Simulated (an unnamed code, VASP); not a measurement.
# Pt in VASP and in the unnamed code

```xyz
1
Lattice="-1.8014 1.8014 1.1709 1.8014 -1.8014 1.1709 1.8014 1.8014 -1.1709" Properties=species:S:1:pos:R:3 pbc="T T T"
Pt    0.0000    0.0000    0.0000
```

Alike in both runs: task single point; functional PBEsol; k mesh 30 × 30 × 30; occupations gaussian, width 0.15 eV; no spin polarisation.

|  | VASP | unnamed code |
| --- | --- | --- |
| version | VASP 6.6.1 | unnamed code |
| potentials or method | VASP PAW PBE potentials, release 64 (Pt) | scalar-relativistic, plane waves, PAW |
| plane-wave cutoff (eV) | 520 | 420 |
| valence electrons in the cell | 10 | 18 |

|  | VASP | unnamed code | unnamed code less VASP |
| --- | --- | --- | --- |
| gap on the k mesh at the Fermi level (eV) | none | none | - |
| pressure (GPa) | 28.0 | 28.7 | +0.68 |
| traceless stress, the component that is largest in VASP (GPa) | 75.81 | 76.64 | +0.832 |

VASP's potentials were made for PBE, not for PBEsol. A gap of «none» marks a metal or a gap that the smearing closes. VASP's potentials hold 10 valence electrons a cell and the unnamed code's 18, so a difference there can come from the potentials and not from the codes.

Neither program's run includes spin-orbit coupling.

Cost of the runs:

|  | VASP | unnamed code |
| --- | --- | --- |
| wall time | not given | 23 s |
| run on | 1 core | 1 thread |
| processor | Intel Xeon 6975P-C (Granite Rapids) | Arm Neoverse V1 |
| launch command | `mpirun -np 1 vasp_std > vasp.out` | `dft run input.yaml --threads 1 --pin off --max-ram 2560MiB --backend cpu --events-out ev --progress --plain --runs-dir out` |

Each run was timed once on a host shared with other jobs, which can slow it. A run may also have computed things that aren't shown. The unnamed code was a development build. These times show the scale of the cost.
